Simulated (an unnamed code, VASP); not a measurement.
LiSc12 in VASP and in the unnamed code

```xyz
13
Lattice="6.6200 0.0000 0.0000 -4.9650 8.5996 0.0000 0.0000 0.0000 5.2761" Properties=species:S:1:pos:R:3 pbc="T T T"
Sc    0.1057   -0.0594    0.0260
Sc    0.0932    1.7424    2.6863
Sc   -1.4956    2.8393    0.0571
Sc   -1.5608    4.8122    2.7578
Sc   -3.1831    5.6310    0.1317
Sc   -2.9517    7.8468    2.5394
Sc    3.4634   -0.0323   -0.0821
Sc    3.4859    1.8913    2.6249
Sc    1.7712    2.6996   -0.0033
Sc    1.7012    4.2584    2.6075
Sc    0.0908    5.6531    0.1038
Sc   -0.0911    7.7938    2.5402
Li   -4.8048    6.5251    3.1171
```

Alike in both runs: functional PBE; k mesh 3 × 2 × 3; occupations fermi-dirac, width 0.15 eV; no spin polarisation.

The unnamed code relaxed the structure, and its values are those at the end. VASP's run is a single point on that final structure, the one shown.

|  | VASP | unnamed code |
| --- | --- | --- |
| version | VASP 6.6.1 | unnamed code |
| potentials or method | VASP PAW PBE potentials, release 64 (Sc_sv, Li_sv) | scalar-relativistic, plane waves, PAW |
| plane-wave cutoff (eV) | 520 | 420 |
| valence electrons in the cell | 135 | 135 |

|  | VASP | unnamed code | unnamed code less VASP |
| --- | --- | --- | --- |
| rms of the force components (eV/Å) | 0.005 | 0.005 | -0.0001 |

The functional is the same, so the differences come from potentials, cutoffs and numerics.

The k mesh is coarse, so the values compare programs but aren't converged. Noted on VASP's run: the cutoff is under 1.25 times that of the potentials, so the pressure is a little rough.

Cost of the runs:

- unnamed code: 135 s of wall time on 2 threads of an Intel Xeon Platinum 8488C (Sapphire Rapids), started by `dft run input.yaml --threads 2 --pin off --max-ram 5120MiB --backend cpu --events-out ev --progress --plain --runs-dir out`.

Each time is that of a single run on a shared host, so it is rough. The unnamed code's time covers its whole relaxation, of 15 steps. The unnamed code was a development build. These times show the scale of the cost.
